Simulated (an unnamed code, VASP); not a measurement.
Be3Bi2 in VASP and in the unnamed code

The input INCAR:

```
SYSTEM = Be3Bi2
  PREC = Accurate
  ENCUT = 600
  EDIFF = 1E-6
  ISMEAR = 0
  SIGMA = 0.1
  LREAL = .FALSE.
  LASPH = .TRUE.
  NELM = 60
  ALGO = Normal
  ISIF = 3
  LWAVE = .FALSE.
  LCHARG = .FALSE.
  GGA = PE
  IBRION = 2
  NSW = 90
  EDIFFG = -0.04
```

Contents of KPOINTS:

```
regular mesh
0
G
  6 6 4
  0 0 0
```

POSCAR

```
Be3Bi2
1.0
    4.2029478800      0.0000000000      0.0000000000
   -2.1014739400      3.6398596400      0.0000000000
    0.0000000000      0.0000000000      5.1610677000
Be Bi
3 2
Direct
    0.0000000000      0.0000000000      0.7454000100
    0.0000000000      0.0000000000      0.2545999900
    0.6666666700      0.3333333300      0.0000000000
    0.6666666700      0.3333333300      0.5000000000
    0.3333333300      0.6666666700      0.0000000000
```

Input for the unnamed code:

```yaml
crystal:
  lattice:
    - [4.20294788, 0.0, 0.0]
    - [-2.10147394, 3.63985964, 0.0]
    - [0.0, 0.0, 5.1610677]
  atoms:
    - { symbol: Be, position: [0.0, 0.0, 0.74540001] }
    - { symbol: Be, position: [0.0, 0.0, 0.25459999] }
    - { symbol: Be, position: [0.66666667, 0.33333333, 0.0] }
    - { symbol: Bi, position: [0.66666667, 0.33333333, 0.5] }
    - { symbol: Bi, position: [0.33333333, 0.66666667, 0.0] }
basis:
  ecutwfc: 420
kpoints:
  mp_grid: { grid: [6, 6, 4] }
hamiltonian:
  xc: pbe
scf:
  occupations: { method: gaussian, width: 0.1 }
  lower_state_search: "off"
output:
  forces: true
  stress: true
  eigenvalues: true
relax:
  adjacent_minimum: "off"
  f_tol: 0.04
  max_steps: 70
  cell: { stress_tol: 0.4 }
```

Change from the starting cell: species swapped into the Fe3Ge2 type (P-6m2, No. 187).

Alike in both runs: task relaxation of cell and atoms; functional PBE; k mesh 6 × 6 × 4; occupations gaussian, width 0.1 eV; no spin polarisation.

|  | VASP | unnamed code |
| --- | --- | --- |
| version | VASP 6.6.1 | unnamed code |
| potentials or method | VASP PAW PBE potentials, release 64 (Be, Bi_d), cutoff 600 eV | scalar-relativistic, plane waves, PAW |
| valence electrons in the cell | 36 | 36 |

VASP gave:

- gap on the k mesh at the Fermi level, each at its own relaxed structure (eV): none
- relaxed volume (Å³/atom): 18.98
- relaxed cell length with the largest relative difference (Å): 5.215

Problem. Which values does the unnamed code return?

Solution. gap on the k mesh at the Fermi level, each at its own relaxed structure (eV): none; relaxed volume (Å³/atom): 19.08; relaxed cell length with the largest relative difference (Å): 5.363.

A gap of «none» marks a metal or a gap that the smearing closes.

Spin-orbit coupling is off throughout. Noted on VASP's run: the volume moved by over 15 %.

How long it took:

- unnamed code: 19 s of wall time on 1 thread of an Arm Neoverse V2, started by `dft run input.yaml --threads 1 --pin off --max-ram 2560MiB --backend cpu --events-out ev --progress --plain --runs-dir out`.

Each run was timed once on a shared host, so it is rough. The unnamed code's time covers its whole relaxation, of 5 steps. The unnamed code was a development build. These times show the scale of the cost.
